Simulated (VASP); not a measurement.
# P (Pm-3m) in VASP: notebook, part 2 of 2

VASP 6.6.1.

### Step 4. Single point, r2SCAN+rVV10

This run uses another cell than the first one, of 9.57 Å³/atom.

POSCAR

```
P
1.0
    2.1232645024      0.0000000000      0.0000000000
    0.0000000000      2.1232645024      0.0000000000
    0.0000000000      0.0000000000      2.1232645024
P
1
Direct
    0.0000000000      0.0000000000      0.0000000000
```

INCAR.step1

```
SYSTEM = P
ALGO = Normal ; EDIFF = 1E-5
ENCUT = 550 ; GGA = PE
GGA_COMPAT = .FALSE. ; ISMEAR = 0
LASPH = .TRUE. ; LCHARG = .FALSE.
LREAL = .FALSE. ; LWAVE = .TRUE.
NBANDS = 8 ; NELM = 120
PREC = Accurate ; SIGMA = 0.1
```

INCAR.step2

```
SYSTEM = P
ALGO = Normal ; BPARAM = 11.95
CPARAM = 0.0093 ; EDIFF = 1E-6
ENCUT = 550 ; GGA_COMPAT = .FALSE.
ISIF = 2 ; ISMEAR = 0
ISTART = 1 ; IVDW_NL = 2
LASPH = .TRUE. ; LCHARG = .TRUE.
LELF = .TRUE. ; LMIXTAU = .TRUE.
LREAL = .FALSE. ; LUSE_VDW = .TRUE.
LVHAR = .TRUE. ; LWAVE = .FALSE.
METAGGA = R2SCAN ; NBANDS = 8
NELM = 120 ; PREC = Accurate
SIGMA = 0.1
```

KPOINTS

```
k-points
0
G
  20 20 20
  0 0 0
```

Potentials or basis: VASP PAW PBE potentials, release 64 (P).

On the command line:

```bash
> cat potpaw_PBE.64/P/POTCAR > POTCAR
> cp INCAR.step1 INCAR
> mpirun -np 1 vasp_std > vasp.out
> cp INCAR.step2 INCAR
> mpirun -np 1 vasp_std > vasp.out
```

OUTCAR:

```text
SYSTEM = P
   BPARAM = 11.95
   EDIFF = 1E-6
   ENCUT = 550
   ISIF = 2
   ISMEAR = 0
   ISTART = 1
   IVDW_NL = 2
   LASPH = .TRUE.
   LREAL = .FALSE.
   METAGGA = R2SCAN
   NELM = 120
   PREC = Accurate

 ion  position               nearest neighbor table
   1  0.000  0.000  0.000-

  LATTYP: Found a simple cubic cell.
 ALAT       =     2.1232645024

  Lattice vectors:

 A1 = (   2.1232645024,   0.0000000000,   0.0000000000)
 A2 = (   0.0000000000,   2.1232645024,   0.0000000000)
 A3 = (   0.0000000000,   0.0000000000,   2.1232645024)

Analysis of symmetry for initial positions (statically):
=====================================================================
 Subroutine PRICEL returns:
 Original cell was already a primitive cell.

 Routine SETGRP: Setting up the symmetry group for a
 simple cubic supercell.

 Subroutine GETGRP returns: Found 48 space group operations
 (whereof 48 operations were pure point group operations)
 out of a pool of 48 trial point group operations.

The static configuration has the point symmetry O_h .

Analysis of symmetry for dynamics (positions and initial velocities):
=====================================================================
 Subroutine PRICEL returns:
 Original cell was already a primitive cell.

 Routine SETGRP: Setting up the symmetry group for a
 simple cubic supercell.

 Subroutine GETGRP returns: Found 48 space group operations
 (whereof 48 operations were pure point group operations)
 out of a pool of 48 trial point group operations.

The dynamic configuration has the point symmetry O_h .

 Subroutine INISYM returns: Found 48 space group operations
 (whereof 48 operations are pure point group operations),
 and found     1 'primitive' translations

----------------------------------------------------------------------------------------
[... 111 lines left out ...]
     AMIX_MAG =   1.60;   BMIX_MAG =  1.00
  volume/ion in A,a.u.               =       9.57        64.60
  Fermi-wavevector in a.u.,A,eV,Ry     =   1.318441  2.491492 23.650830  1.738287
  Thomas-Fermi vector in A             =   2.448411
   LORBIT       =      0    0 simple, 1 ext, 2 COOP (PROOUT), +10 PAW based schemes
   METAGGA = R2SCAN    functional components
   LHFCALC =     F    Hartree Fock is set to
   AEXX    =    0.0000 exact exchange contribution
   IVDW_NL    =     2    kernel type
   BPARAM     =11.9500
   IVDW    =     0    specifies the selected vdW correction
   LEPSILON=     F    determine dielectric tensor
   LRPA    =     F    only Hartree local field effects (RPA)
 non-spin polarized calculation
 Gauss-broadening in eV      SIGMA  =   0.10
  energy-cutoff  :      550.00
  volume of cell :        9.57
 maximum number of plane-waves:       292
   NGX =  9   NGY =  9   NGZ =  9

 number of electron       4.9999999 magnetization

 Free energy of the ion-electron system (eV)
  ---------------------------------------------------
  ext. energy  EPLUGINS =         0.00000000
  ---------------------------------------------------
  free energy    TOTEN  =        -7.52598973 eV

  energy without entropy =       -7.52430218  energy(sigma->0) =       -7.52514595

 E-fermi :  16.4708     XC(G=0): -14.0014

 val. band max:       16.4302337880   @ k =   0.5000   0.4000   0.0000
 cond. band min:      16.4768577926   @ k =   0.1500   0.0000   0.0000
 fundamental gap:      0.0466240046
 Fermi energy:        16.4707645839

 k-point     1 :       0.0000    0.0000    0.0000
  band No.  band energies     occupation
      1      -5.9204      2.00000
      2      22.9660      0.00000
      3      22.9660      0.00000
      4      24.8537      0.00000
      5      24.8537      0.00000
      6      24.8537      0.00000
      7      38.6323      0.00000
      8      49.4512      0.00000
[... 243 lines left out ...]
 k-point    24 :       0.2000    0.1000    0.0000
  band No.  band energies     occupation
      1      -4.2874      2.00000
      2      14.3248      2.00000
      3      20.4287      0.00000
      4      26.2018      0.00000
      5      28.0690      0.00000
      6      34.1942      0.00000
      7      39.8616      0.00000
      8      43.3289      0.00000

 [... further k-points ...]

------------------------ aborting loop because EDIFF is reached ----------------------------------------

  FORCE on cell =-STRESS in cart. coord.  units (eV):
  Direction    XX          YY          ZZ          XY          YZ          ZX
  --------------------------------------------------------------------------------------
  -------------------------------------------------------------------------------------
  Total        7.0515400      7.0515400      7.0515400      0.0000000      0.0000000     -0.0000000
  in kB     1180.2724121   1180.2724121   1180.2724121      0.0000000      0.0000000     -0.0000000
  external PRESSURE =    1180.2724121 kB  Pullay stress =       0.0000000 kB

 VOLUME and BASIS-vectors are now :
 -----------------------------------------------------------------------------
  energy-cutoff  :      550.00
  volume of cell :        9.57
      direct lattice vectors                 reciprocal lattice vectors
     2.123264502  0.000000000  0.000000000     0.470972881  0.000000000  0.000000000
     0.000000000  2.123264502  0.000000000     0.000000000  0.470972881  0.000000000
     0.000000000  0.000000000  2.123264502     0.000000000  0.000000000  0.470972881

 POSITION                                       TOTAL-FORCE (eV/Angst)
 -----------------------------------------------------------------------------------
      0.00000      0.00000      0.00000         0.000000      0.000000      0.000000
 -----------------------------------------------------------------------------------
    total drift:                               -0.000000      0.000000     -0.000000

  FREE ENERGIE OF THE ION-ELECTRON SYSTEM (eV)
  ---------------------------------------------------
  free  energy   TOTEN  =        -7.5259897271 eV

  energy  without entropy=       -7.5243021786  energy(sigma->0) =       -7.52514595
```

OUTCAR.step1:

```text
SYSTEM = P
   EDIFF = 1E-5
   ENCUT = 550
   GGA = PE
   ISMEAR = 0
   LASPH = .TRUE.
[... 480 lines left out ...]
 POSITION                                       TOTAL-FORCE (eV/Angst)
 -----------------------------------------------------------------------------------
      0.00000      0.00000      0.00000         0.000000      0.000000      0.000000
 -----------------------------------------------------------------------------------
    total drift:                               -0.000000      0.000000      0.000000

  FREE ENERGIE OF THE ION-ELECTRON SYSTEM (eV)
  ---------------------------------------------------
  free  energy   TOTEN  =        -3.9798063597 eV

  energy  without entropy=       -3.9786507130  energy(sigma->0) =       -3.97922854
```

OSZICAR.step1:

```text
N       E                     dE             d eps       ncg     rms          rms(c)
DAV:   1     0.113619646959E+01    0.11362E+01   -0.25556E+03  5360   0.497E+02
DAV:   2    -0.398840686437E+01   -0.51246E+01   -0.47475E+01  6744   0.503E+01
DAV:   3    -0.402157094121E+01   -0.33164E-01   -0.33153E-01  4952   0.430E+00
DAV:   4    -0.402159796363E+01   -0.27022E-04   -0.27023E-04  7328   0.128E-01
DAV:   5    -0.402159797669E+01   -0.13061E-07   -0.14217E-07  4944   0.157E-03    0.972E+00
DAV:   6    -0.399328241247E+01    0.28316E-01   -0.77144E-03  5240   0.485E-01    0.591E+00
DAV:   7    -0.397988033206E+01    0.13402E-01   -0.12017E-02  5256   0.666E-01    0.108E-01
DAV:   8    -0.397980924876E+01    0.71083E-04   -0.14379E-04  5416   0.919E-02    0.405E-02
DAV:   9    -0.397980635969E+01    0.28891E-05   -0.25332E-05  5944   0.316E-02
   1 F= -.39798064E+01 E0= -.39792285E+01  d E =-.115565E-02
```

Run time: 43 s. Hardware: 1 thread of Intel Xeon 8259CL, shared host; peak memory 0.16 GiB.

Results:

```yaml
Free_energy: -7.5260 eV
Pressure: 118.0 GPa
Band_gap_on_the_k_mesh: zero (an odd number of electrons rules out a gap without spin polarisation)
```

Caveat: the cell stands under pressure; the PAW data sets were made with another functional, which shifts forces and pressure a little; an odd number of electrons without spin polarisation forces a metal; a magnetic or distorted state may lie lower.

### Step 5. Overview

| cell | gap on the mesh (eV) | pressure (GPa) |
| --- | --- | --- |
| a = 1.964 Å, 1 atom | none | 295.8 |
| a = 2.037 Å, 1 atom | none | 197.1 |
| a = 2.123 Å, 1 atom | none | 118.0 |

Alike in all rows: task single point; level r2SCAN+rVV10; potentials or basis VASP PAW PBE potentials, release 64 (P); no spin polarisation; k mesh 20 × 20 × 20; cutoff (eV) 550; smearing gaussian 0.1 eV.

Caveats: the cell stands under pressure; the PAW data sets were made with another functional, which shifts forces and pressure a little; an odd number of electrons without spin polarisation forces a metal; a magnetic or distorted state may lie lower.

Absolute energies hang on the potentials; compare differences alone.

The gap in the log of VASP goes by the Fermi energy; the results here count the filled bands.